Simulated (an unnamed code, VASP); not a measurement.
BP: VASP beside the unnamed code

```
B P
1.0
    -0.00756    2.26900    2.26900
     2.26900   -0.00756    2.26900
     2.26144    2.26144    0.00000
B P
1 1
Direct
  0.00000 0.00000 0.00000
  0.25000 0.25000 0.25000
```

Alike in both runs: task single point; functional PBE; k mesh 8 × 8 × 8; occupations fermi-dirac, width 0.05 eV; no spin polarisation.

|  | VASP | unnamed code |
| --- | --- | --- |
| version | VASP 6.6.1 | unnamed code |
| potentials or method | VASP PAW PBE potentials, release 64 (B, P), cutoff 500 eV | plane waves, PAW |
| valence electrons in the cell | 8 | 8 |

|  | VASP | unnamed code | unnamed code less VASP |
| --- | --- | --- | --- |
| pressure (GPa) | 0.9 | 1.1 | +0.21 |
| traceless stress, the component that is largest in VASP (GPa) | 1.38 | 1.37 | -0.001 |

The functional is the same, so the differences come from potentials, cutoffs and numerics. The unnamed code's warnings: stress scf threshold loose.
